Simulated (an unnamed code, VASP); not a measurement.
## Two plane-wave programs on V

```
V
1.0
    -1.46365    1.46365    1.46365
     1.46365   -1.46365    1.46365
     1.46365    1.46365   -1.46365
V
1
Direct
  0.00000 0.00000 0.00000
```

Alike in both runs: task single point; functional LDA; k mesh 15 × 15 × 15; occupations methfessel-paxton of order 1, width 0.2 eV; no spin polarisation.

|  | VASP | unnamed code |
| --- | --- | --- |
| version | VASP 6.6.1 | unnamed code |
| potentials or method | VASP PAW LDA potentials, release 64 (V_sv), cutoff 520 eV | plane waves (420 eV) with PAW, scalar-relativistic |
| valence electrons in the cell | 13 | 13 |

The unnamed code gave:

| Quantity | Value |
| --- | --- |
| pressure (GPa) | -0.3 |

**Question.** What did VASP give for the same quantities?

**Answer.** Pressure (GPa): 0.2.

LDA's correlation is that of Perdew and Zunger in VASP and of Perdew and Wang (1992) in the unnamed code.

Run times:

- unnamed code: 0.6 s of wall time on 2 threads of an Arm Neoverse V2, started by `dft run input.yaml --threads 2 --pin off --max-ram 5120MiB --backend cpu --events-out ev --progress --plain --runs-dir out`.

Each time is that of a single run on a shared host, so it is rough. A time includes anything else that the run computed. The unnamed code was a development build.
